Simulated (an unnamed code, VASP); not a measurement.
**Two plane-wave programs on SiGe4**

INCAR

```
  ALGO = Normal
  EDIFF = 1E-7
  ENCUT = 520
  GGA = PE
  ISIF = 2
  ISMEAR = 0
  LASPH = T
  LCHARG = T
  LELF = T
  LREAL = F
  LVHAR = T
  LWAVE = F
  NBANDS = 38
  NELM = 80
  PREC = Accurate
  SIGMA = 0.1
```

KPOINTS

```
k-points
0
Gamma
  10 10 10
```

File POSCAR:

```
SiGe4
1.0
   -3.6919403035      3.6919403035      1.7560838445
    3.6919403035     -3.6919403035      1.7560838445
    3.6919403035      3.6919403035     -1.7560838445
Si Ge
1 4
Direct
    0.0000000000      0.0000000000      0.0000000000
    0.7724480496      0.5000052801      0.2724533297
    0.5000052801      0.2275519504      0.7275572305
    0.4999947199      0.7724480496      0.2724427695
    0.2275519504      0.4999947199      0.7275466703
```

Input for the unnamed code:

```yaml
crystal:
  lattice:
    - [-3.6919403035, 3.6919403035, 1.7560838445]
    - [3.6919403035, -3.6919403035, 1.7560838445]
    - [3.6919403035, 3.6919403035, -1.7560838445]
  atoms:
    - { symbol: Si, position: [0.0, 0.0, 0.0] }
    - { symbol: Ge, position: [0.7724480496, 0.5000052801, 0.2724533297] }
    - { symbol: Ge, position: [0.5000052801, 0.2275519504, 0.7275572305] }
    - { symbol: Ge, position: [0.4999947199, 0.7724480496, 0.2724427695] }
    - { symbol: Ge, position: [0.2275519504, 0.4999947199, 0.7275466703] }
basis:
  ecutwfc: 420
kpoints:
  mp_grid: { grid: [10, 10, 10] }
  band_path:
    path:
      - [[0.0, 0.0, 0.0], [0.0, 0.0, 0.5], [-0.5, 0.5, 0.5], [0.0, 0.0, 0.0], [0.30656153, 0.30656153, -0.30656153]]
      - [[-0.30656153, 0.69343847, 0.30656153], [-0.5, 0.5, 0.5]]
      - [[0.0, 0.0, 0.5], [0.25, 0.25, 0.25], [0.0, 0.5, 0.0], [0.0, 0.0, 0.0]]
    npoints: 14
hamiltonian:
  xc: pbe
scf:
  occupations: { method: gaussian, width: 0.1 }
  n_extra_bands: 12
output:
  forces: true
  stress: true
  eigenvalues: true
  populations: true
  dos: { projected: true, de: 0.02, nscf_kmesh: { grid: [12, 12, 12] } }
  bader: true
  write_density: true
  write_potential: true
  elf: true
  volumetric_format: npy
```

Alike in both runs: task single point; functional PBE; k mesh 10 × 10 × 10; occupations gaussian, width 0.1 eV; no spin polarisation.

```csv
,VASP,unnamed code
version,VASP 6.6.1,unnamed code
potentials or method,"VASP PAW PBE potentials, release 64 (Si, Ge_d)","scalar-relativistic, plane waves, PAW"
plane-wave cutoff (eV),520,420
valence electrons in the cell,60,60
```

```tsv
	VASP	unnamed code	unnamed code less VASP
gap on the k mesh at the Fermi level (eV)	none	none	-
pressure (GPa)	0.0	0.0	-0.01
```

A gap of «none» marks a metal or a gap that the smearing closes. The unnamed code's warnings: structure snapped to symmetry.

Run times:

- unnamed code: 96 s of wall time on 1 thread of an Intel Xeon at 2.7 GHz, started by `dft run input.yaml --threads 1 --pin off --max-ram 2560MiB --backend cpu --events-out ev --progress --plain --runs-dir out`.

Each run was timed once on a shared host, so it is rough. A time includes anything else that the run computed. The unnamed code was a development build. These times show the scale of the cost.
